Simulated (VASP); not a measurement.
## CoSi2: single point with PBE

CoSi2:

```xyz
3
Lattice="0.0000 2.6802 2.6802 2.6802 0.0000 2.6802 2.6802 2.6802 0.0000" Properties=species:S:1:pos:R:3 pbc="T T T"
Co    0.0000   -0.0837    0.0000
Si    1.2991    1.4279    1.3401
Si    4.0613    4.1081    4.0203
```

This cell differs from its parent crystal: atoms displaced along a vibrational mode.

```
Program             : VASP 6.6.1
Task                : single point
Functional          : PBE
Potentials or basis : VASP PAW PBE potentials, release 64 (Co, Si)
Cutoff              : 520 eV
k mesh              : 12 × 12 × 12
Occupations         : gaussian, width 0.15 eV
Spin                : no spin polarisation
```

The pressure is 2.4 GPa. The largest force is 2.024 eV/Å. The band gap on the k mesh is zero (an odd number of electrons rules out a gap without spin polarisation).

Forces on the atoms (eV/Å):
```
Co   0.000  2.001  0.304
Si   0.470 -1.001 -0.152
Si  -0.470 -1.001 -0.152
```

Stress tensor (GPa, compression positive):
```
3.09 0.00 0.00
0.00 1.43 3.16
0.00 3.16 2.79
```

Levels at points of the mesh, in eV from the Fermi level:
```tsv
k point	band 7	band 8	band 9	band 10	band 11	band 12
(0.00, 0.00, 0.00)	0.65	2.93	2.98	3.41	3.50	3.81
(0.50, 0.00, 0.00)	-1.68	-0.61	-0.29	2.46	3.45	3.69
(0.00, 0.50, 0.00)	-1.65	-0.50	-0.10	2.35	3.28	3.67
(0.50, 0.50, 0.00)	-2.04	-1.80	-1.37	1.52	2.88	8.50
(0.00, 0.50, 0.50)	-1.91	-1.87	-1.38	1.51	2.89	8.51
(0.50, 0.00, 0.50)	-1.89	-1.75	-1.41	1.50	2.86	8.63
```

It took 3.8 min on 1 thread of Intel(R) Xeon(R) Platinum 8259CL CPU @ 2.50GHz (Skylake/Cascade Lake) (shared host), peak memory 0.39 GiB.

Caveat: the cell differs from its parent crystal (atoms displaced along a vibrational mode); the run has no spin polarisation; forces of over 1 eV/Å act on the atoms, so gaps and moduli don't describe the material at rest. Spin polarisation is off, so any magnetic state and its effect on volume and gap are missing.
